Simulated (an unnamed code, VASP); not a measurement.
## InSbTe3: VASP beside the unnamed code

```
CELL_PARAMETERS angstrom
6.43688 0.00000 0.00000
-3.21844 5.57450 0.00000
0.00000 0.00000 5.64370
ATOMIC_POSITIONS crystal
In 0.00000 0.00000 0.50000
Sb 0.00000 0.00000 0.00000
Te 0.50000 0.00000 0.50000
Te 0.00000 0.50000 0.50000
Te 0.50000 0.50000 0.50000
```

Alike in both runs: functional PBE; k mesh 6 × 6 × 8; occupations gaussian, width 0.1 eV; no spin polarisation.

The unnamed code relaxed the structure, and its values are those at the end. VASP's run is a single point on that final structure, the one shown.

|  | VASP | unnamed code |
| --- | --- | --- |
| version | VASP 6.6.1 | unnamed code |
| potentials or method | VASP PAW PBE potentials, release 64 (In_d, Sb, Te) | scalar-relativistic, plane waves, PAW |
| plane-wave cutoff (eV) | 520 | 420 |
| valence electrons in the cell | 36 | 76 |

|  | VASP | unnamed code | unnamed code less VASP |
| --- | --- | --- | --- |
| gap on the k mesh at the Fermi level (eV) | none | none | - |
| pressure (GPa) | 0.0 | 0.0 | +0.04 |

A gap of «none» marks a metal or a gap that the smearing closes. With one functional, cell and mesh, what is left measures potentials, basis and numerics. VASP's potentials hold 36 valence electrons a cell and the unnamed code's 76, so a difference there can come from the potentials and not from the codes.

Neither program's run includes spin-orbit coupling.

Cost of the runs:

|  | VASP | unnamed code |
| --- | --- | --- |
| wall time | not given | 153 s |
| run on | 1 core | 1 thread |
| processor | AMD EPYC 7R13 (Zen 3) | Intel Xeon at 2.5 GHz (Skylake/Cascade Lake) |
| launch command | `mpirun -np 1 vasp_std > vasp.out` | `dft run input.yaml --threads 1 --pin off --max-ram 2560MiB --backend cpu --events-out ev --progress --plain --runs-dir out` |

Each time is that of a single run on a shared host, so it is rough. The unnamed code's time covers its whole relaxation, of 4 steps. The unnamed code was a development build.
